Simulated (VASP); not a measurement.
# ScAu3 (Fm-3m) in VASP: further runs, part 2 of 2

VASP 6.6.1. The steps go on from the part before.

## 3. Single point, LDA, non-collinear spin, zero start, spin-orbit coupling

INCAR reads:

```
ALGO = Normal
EDIFF = 1E-6
ENCUT = 500
GGA_COMPAT = F
ISIF = 2
ISMEAR = -1
LASPH = T
LCHARG = F
LMAXMIX = 4
LORBIT = 11
LORBMOM = T
LREAL = F
LSORBIT = T
LWAVE = F
MAGMOM = 0 0 0 0 0 0 0 0 0 0 0 0
NBANDS = 58
NELM = 200
PREC = Accurate
SIGMA = 0.05
```

KPOINTS reads:

```
k-points
0
Gamma
  7 7 7
```

POSCAR reads:

```
ScAu3
1.0
    0.0000000000      3.3144900000      3.3144900000
    3.3144900000      0.0000000000      3.3144900000
    3.3144900000      3.3144900000      0.0000000000
Sc Au
1 3
Direct
    0.0000000000      0.0000000000      0.0000000000
    0.2500000000      0.2500000000      0.2500000000
    0.7500000000      0.7500000000      0.7500000000
    0.5000000000      0.5000000000      0.5000000000
```

Potentials or basis: VASP PAW LDA potentials, release 64 (Sc_sv, Au).

Launch:

```
$ cat potpaw_LDA.64/Sc_sv/POTCAR potpaw_LDA.64/Au/POTCAR > POTCAR
$ mpirun -np 1 vasp_ncl > vasp.out
```

OUTCAR:

```text
EDIFF = 1E-6
   ENCUT = 500
   ISIF = 2
   ISMEAR = -1
   LASPH = T
   LORBIT = 11
   LREAL = F
   LSORBIT = T
   NELM = 200
   PREC = Accurate

 ion  position               nearest neighbor table
   1  0.000  0.000  0.000-   3 2.87   3 2.87   3 2.87   2 2.87   3 2.87   2 2.87   2 2.87   2 2.87
                             4 3.31   4 3.31   4 3.31   4 3.31   4 3.31   4 3.31
   2  0.250  0.250  0.250-   1 2.87   1 2.87   1 2.87   1 2.87   4 2.87   4 2.87   4 2.87   4 2.87
                             3 3.31   3 3.31   3 3.31   3 3.31   3 3.31   3 3.31
   3  0.750  0.750  0.750-   4 2.87   4 2.87   4 2.87   1 2.87   4 2.87   1 2.87   1 2.87   1 2.87
                             2 3.31   2 3.31   2 3.31   2 3.31   2 3.31   2 3.31
   4  0.500  0.500  0.500-   2 2.87   2 2.87   2 2.87   2 2.87   3 2.87   3 2.87   3 2.87   3 2.87
                             1 3.31   1 3.31   1 3.31   1 3.31   1 3.31   1 3.31

  LATTYP: Found a face centered cubic cell.
 ALAT       =     6.6289800000

  Lattice vectors:

 A1 = (   0.0000000000,   3.3144900000,   3.3144900000)
 A2 = (   3.3144900000,   0.0000000000,   3.3144900000)
 A3 = (   3.3144900000,   3.3144900000,   0.0000000000)

Analysis of symmetry for initial positions (statically):
=====================================================================
 Subroutine PRICEL returns:
 Original cell was already a primitive cell.

 Routine SETGRP: Setting up the symmetry group for a
 face centered cubic supercell.

 Subroutine GETGRP returns: Found 48 space group operations
 (whereof 48 operations were pure point group operations)
 out of a pool of 48 trial point group operations.

The static configuration has the point symmetry O_h .

Analysis of symmetry for dynamics (positions and initial velocities):
=====================================================================
 Subroutine PRICEL returns:
 Original cell was already a primitive cell.

 Routine SETGRP: Setting up the symmetry group for a
 face centered cubic supercell.

 Subroutine GETGRP returns: Found 48 space group operations
 (whereof 48 operations were pure point group operations)
[... 1406 lines left out ...]
  2        -0.000   0.000   0.000
  3        -0.000  -0.000  -0.000
  4        -0.000  -0.000  -0.000
 ----------------------------------------
           -0.000  -0.000  -0.000

 orbital moment (z)

 # of ion     p       d       tot
 ----------------------------------------
  1         0.000   0.000   0.000
  2         0.000   0.000   0.000
  3         0.000   0.000   0.000
  4        -0.000   0.000  -0.000
 ----------------------------------------
           -0.000   0.000  -0.000

 Spin-Orbit-Coupling matrix elements

 Ion:    1  E_soc:     -0.0069985
 l=   1
     0.0000000    -0.0011961    -0.0011961
    -0.0011961     0.0000000    -0.0011961
    -0.0011961    -0.0011961     0.0000000
 l=   2
     0.0000000    -0.0000106     0.0000000    -0.0000106     0.0000403
    -0.0000106     0.0000000     0.0000302    -0.0000106     0.0000101
     0.0000000     0.0000302     0.0000000     0.0000302     0.0000000
    -0.0000106    -0.0000106     0.0000302     0.0000000     0.0000101
     0.0000403     0.0000101     0.0000000     0.0000101     0.0000000
 l=   3
     0.0000000     0.0000000     0.0000000     0.0000000     0.0000000     0.0000000     0.0000000
     0.0000000     0.0000000     0.0000000     0.0000000     0.0000000     0.0000000     0.0000000
     0.0000000     0.0000000     0.0000000     0.0000000     0.0000000     0.0000000     0.0000000
     0.0000000     0.0000000     0.0000000     0.0000000     0.0000000     0.0000000     0.0000000
[... 49 lines left out ...]
 l=   2
     0.0000000    -0.0160397     0.0000000    -0.0160397    -0.0556443
    -0.0160397     0.0000000    -0.0417332    -0.0160397    -0.0139111
     0.0000000    -0.0417332     0.0000000    -0.0417332     0.0000000
    -0.0160397    -0.0160397    -0.0417332     0.0000000    -0.0139111
    -0.0556443    -0.0139111     0.0000000    -0.0139111     0.0000000
 l=   3
     0.0000000     0.0000000     0.0000000     0.0000000     0.0000000     0.0000000     0.0000000
     0.0000000     0.0000000     0.0000000     0.0000000     0.0000000     0.0000000     0.0000000
     0.0000000     0.0000000     0.0000000     0.0000000     0.0000000     0.0000000     0.0000000
     0.0000000     0.0000000     0.0000000     0.0000000     0.0000000     0.0000000     0.0000000
     0.0000000     0.0000000     0.0000000     0.0000000     0.0000000     0.0000000     0.0000000
     0.0000000     0.0000000     0.0000000     0.0000000     0.0000000     0.0000000     0.0000000
     0.0000000     0.0000000     0.0000000     0.0000000     0.0000000     0.0000000     0.0000000

 total charge

# of ion       s       p       d       tot
------------------------------------------
    1        2.198   6.150   0.992   9.340
    2        0.675   0.368   8.661   9.703
    3        0.675   0.368   8.661   9.703
    4        0.596   0.384   8.672   9.651
--------------------------------------------------
tot          4.143   7.270  26.985  38.398

 magnetization (x)

# of ion       s       p       d       tot
------------------------------------------
    1        0.000  -0.000   0.000   0.000
    2        0.000  -0.000   0.000   0.000
    3       -0.000   0.000   0.000   0.000
    4        0.000   0.000   0.000   0.000
--------------------------------------------------
tot         -0.000  -0.000   0.000   0.000

 magnetization (y)

# of ion       s       p       d       tot
------------------------------------------
    1        0.000   0.000   0.000   0.000
    2        0.000   0.000   0.000   0.000
    3        0.000   0.000   0.000   0.000
    4       -0.000   0.000  -0.000  -0.000
--------------------------------------------------
tot          0.000   0.000  -0.000   0.000

 magnetization (z)

# of ion       s       p       d       tot
------------------------------------------
    1        0.000  -0.000   0.000   0.000
    2        0.000   0.000   0.000   0.000
    3        0.000   0.000   0.000   0.000
    4        0.000   0.000   0.000   0.000
--------------------------------------------------
tot          0.000   0.000   0.000   0.000
```

OSZICAR:

```text
N       E                     dE             d eps       ncg     rms          rms(c)
DAV:   1     0.526395675466E+03    0.52640E+03   -0.19059E+04  2328   0.155E+03
DAV:   2     0.373821255844E+02   -0.48901E+03   -0.46991E+03  2320   0.475E+02
DAV:   3    -0.219988651476E+02   -0.59381E+02   -0.53322E+02  3598   0.148E+02
DAV:   4    -0.256342147868E+02   -0.36353E+01   -0.35545E+01  3720   0.493E+01
DAV:   5    -0.256737072324E+02   -0.39492E-01   -0.39363E-01  3648   0.585E+00    0.158E+01
DAV:   6    -0.236109638569E+02    0.20627E+01   -0.47475E+00  3214   0.185E+01    0.891E+00
DAV:   7    -0.233938666183E+02    0.21710E+00   -0.80808E-01  3584   0.932E+00    0.419E+00
DAV:   8    -0.233728552868E+02    0.21011E-01   -0.63284E-02  3562   0.339E+00    0.246E+00
DAV:   9    -0.233659408073E+02    0.69145E-02   -0.91084E-03  3254   0.824E-01    0.328E-01
DAV:  10    -0.233657627312E+02    0.17808E-03   -0.84691E-04  3692   0.388E-01    0.906E-02
DAV:  11    -0.233657556635E+02    0.70677E-05   -0.10017E-04  3152   0.837E-02    0.360E-02
DAV:  12    -0.233657580979E+02   -0.24344E-05   -0.21298E-05  3194   0.587E-02    0.169E-02
DAV:  13    -0.233657574082E+02    0.68968E-06   -0.22053E-06  2320   0.203E-02
   1 F= -.23365757E+02 E0= -.23359541E+02  d E =-.124331E-01  mag=     0.0000    -0.0000    -0.0000
```

stdout:

```text
POSCAR found type information on POSCAR ScAu
 POSCAR found :  2 types and       4 ions
 scaLAPACK will be used
 LDA part: xc-table for (Slater(with rela. corr.)+CA(PZ))
 , standard interpolation
 POSCAR, INCAR and KPOINTS ok, starting setup
 FFT: planning ... GRIDC
 FFT: planning ... GRID_SOFT
 FFT: planning ... GRID
 WAVECAR not read
 entering main loop
```

It took 4 min on 1 thread of Intel Xeon (Emerald Rapids), shared host; peak memory 0.36 GiB.

Results:

| Property | Result |
| --- | --- |
| Free energy | -23.3658 eV |
| Pressure | -8.6 GPa |
| Net moment | 0.00 μB per cell |
| Valence electrons inside the program's atomic spheres | Sc 9.34; Au 9.70, 9.65 (each value once) |

Moments on the atoms (μB; x, y, z):
```
Sc  0.00 0.00 0.00
Au  0.00 0.00 0.00
Au  0.00 0.00 0.00
Au  0.00 0.00 0.00
```

Caveat: the cell stands under tension.
